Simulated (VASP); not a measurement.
Runs of VASP 6.6.1 on Ga2O3. The structure is that of space group R-3c (No. 167), or close to it. The cells are those of the table. 

| cell | gap on the mesh (eV) | pressure (GPa) | largest force (eV/Å) |
| --- | --- | --- | --- |
| a = 5.304 Å, angles 57.0°, 10 atoms | (b) | 5.9 | 0.17 |
| a = 5.495 Å, angles 54.8°, 10 atoms | 2.14 | (a) | 0.10 |
| a = 5.553 Å, angles 52.7°, 10 atoms | 2.29 | 2.8 | 0.33 |
| a = 5.251 Å, angles 59.2°, 10 atoms | 2.15 | 0.3 | 0.47 |

Alike in all rows: task single point; level PBE; potentials or basis VASP PAW PBE potentials, release 64 (Ga_d, O); no spin polarisation; k mesh 6 × 6 × 6; cutoff (eV) 520; smearing gaussian 0.05 eV.

Task: Fill in the values left out.

Result: (a) -3.3; (b) 2.61.

Caveats: the stress differs along the axes, from 4 to 10 GPa (at least some runs); the stress differs along the axes, from -7 to -1 GPa (at least some runs); the stress differs along the axes, from -11 to 9 GPa (at least some runs); the stress differs along the axes, from -6 to 13 GPa (at least some runs).

A k mesh can miss the band edges, and the runs leave out spin-orbit coupling on Ga.

Timing: 4 timed runs behind this (PBE single point; inputs of 10 atoms) needed 3.5 to 4.5 min of wall time each, on one MPI rank of Intel Xeon Platinum 8259CL (Skylake/Cascade Lake). Launch command: `mpirun -np 1 vasp_std > vasp.out`. The hosts were shared, so the times are rough.
